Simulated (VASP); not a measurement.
**MnO: single point with HF**

Crystal: MnO.

```
Mn O
1.0
     0.00000    2.23864    2.23864
     2.23864    0.00000    2.23864
     2.23864    2.23864    0.00000
Mn O
1 1
Direct
  0.00000 0.00000 0.00000
  0.50000 0.50000 0.50000
```

```yaml
Program: VASP 6.6.1
Task: single point
Functional: HF
Potentials_or_basis: VASP PAW PBE potentials, release 64 (Mn_pv, O)
Cutoff: 520 eV
k_mesh: 5 × 5 × 5
Occupations: fermi-dirac, width 0.05 eV
Spin: collinear spin, ferromagnetic start
Starting_moments: "[4.0, 0.0] μB"
```

- Pressure: 5.3 GPa
- Band gap on the k mesh: 11.14 eV (least direct gap 12.50 eV)
- Net moment: 5.00 μB per cell
- Site moments: Mn +4.73; O +0.13 μB
- Valence electrons inside the program's atomic spheres: Mn 11.27; O 5.16

Levels at points of the mesh, in eV from the valence-band top:
Spin up:
```tsv
k point	band 10	band 11	band 12	band 13	band 14	band 15
(0.00, 0.00, 0.00)	-2.31	-2.31	-2.31	11.14	26.26	28.74
```
Spin down:
```tsv
k point	band 4	band 5	band 6	band 7	band 8	band 9	band 10	band 11
(0.00, 0.00, 0.00)	-23.80	-1.36	-1.36	-1.36	12.65	17.41	17.41	17.41
```

Wall time 20 min on 1 thread of Intel(R) Xeon(R) 6975P-C (Granite Rapids), on a shared host, peak memory 0.15 GiB.

Caveat: the k points lie up to 0.49 Å⁻¹ apart; the PAW data sets were made with another functional, which shifts forces and pressure a little; an odd mesh through Γ misses points on the zone boundary, where band edges can lie; a cell with one magnetic atom can't hold antiferromagnetic order, which such compounds often take.
